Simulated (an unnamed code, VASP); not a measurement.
Two plane-wave programs on MgZn3O4

Contents of INCAR:

```
ALGO = Normal
EDIFF = 1E-6
ENCUT = 750
GGA = PE
GGA_COMPAT = F
ISIF = 2
ISMEAR = 0
LASPH = T
LCHARG = F
LREAL = F
LWAVE = F
NBANDS = 45
NELM = 120
PREC = Accurate
SIGMA = 0.1
```

KPOINTS

```
k-points
0
Gamma
  4 4 4
```

Contents of POSCAR:

```
MgZn3O4
1.0
    4.5982569100      0.0000000000      0.0000000000
    0.0000000000      4.5982569100      0.0000000000
    0.0000000000      0.0000000000      4.5982569100
Mg Zn O
1 3 4
Direct
    0.5000000000      0.5000000000      0.5000000000
    0.5000000000      0.0000000000      0.0000000000
    0.0000000000      0.0000000000      0.5000000000
    0.0000000000      0.5000000000      0.0000000000
    0.2500000000      0.7500000000      0.2500000000
    0.2500000000      0.2500000000      0.7500000000
    0.7500000000      0.7500000000      0.7500000000
    0.7500000000      0.2500000000      0.2500000000
```

Input for the unnamed code:

```yaml
crystal:
  lattice:
    - [4.59825691, 0.0, 0.0]
    - [0.0, 4.59825691, 0.0]
    - [0.0, 0.0, 4.59825691]
  atoms:
    - { symbol: Mg, position: [0.5, 0.5, 0.5] }
    - { symbol: Zn, position: [0.5, 0.0, 0.0] }
    - { symbol: Zn, position: [0.0, 0.0, 0.5] }
    - { symbol: Zn, position: [0.0, 0.5, 0.0] }
    - { symbol: O, position: [0.25, 0.75, 0.25] }
    - { symbol: O, position: [0.25, 0.25, 0.75] }
    - { symbol: O, position: [0.75, 0.75, 0.75] }
    - { symbol: O, position: [0.75, 0.25, 0.25] }
basis:
  ecutwfc: 420
kpoints:
  mp_grid: { grid: [4, 4, 4] }
hamiltonian:
  xc: pbe
scf:
  occupations: { method: gaussian, width: 0.1 }
  lower_state_search: "off"
output:
  forces: true
  stress: true
  eigenvalues: true
```

Alike in both runs: task single point; functional PBE; k mesh 4 × 4 × 4; occupations gaussian, width 0.1 eV; no spin polarisation.

```csv
,VASP,unnamed code
version,VASP 6.6.1,unnamed code
potentials or method,"VASP PAW PBE potentials, release 64 (Mg_sv, Zn, O), cutoff 750 eV","scalar-relativistic, plane waves, PAW"
valence electrons in the cell,70,70
```

|  | VASP | unnamed code | unnamed code less VASP |
| --- | --- | --- | --- |
| gap on the k mesh at the Fermi level (eV) | 1.28 | 1.29 | +0.008 |
| least direct gap on the mesh (eV) | 1.28 | 1.29 | +0.008 |
| pressure (GPa) | 1.9 | 1.3 | -0.56 |

The functional is the same, so the differences come from potentials, cutoffs and numerics.

How long it took:

|  | unnamed code | VASP |
| --- | --- | --- |
| wall time | 7.9 s | not given |
| run on | 1 thread | 1 core |
| processor | Intel Xeon at 2.5 GHz (Skylake/Cascade Lake) | AMD EPYC 7R13 (Zen 3) |
| launch command | `dft run input.yaml --threads 1 --pin off --max-ram 2560MiB --backend cpu --events-out ev --progress --plain --runs-dir out` | `mpirun -np 1 vasp_std > vasp.out` |

Each time is that of a single run on a shared host, so it is rough. A time includes anything else that the run computed. The unnamed code was a development build. These times show the scale of the cost.
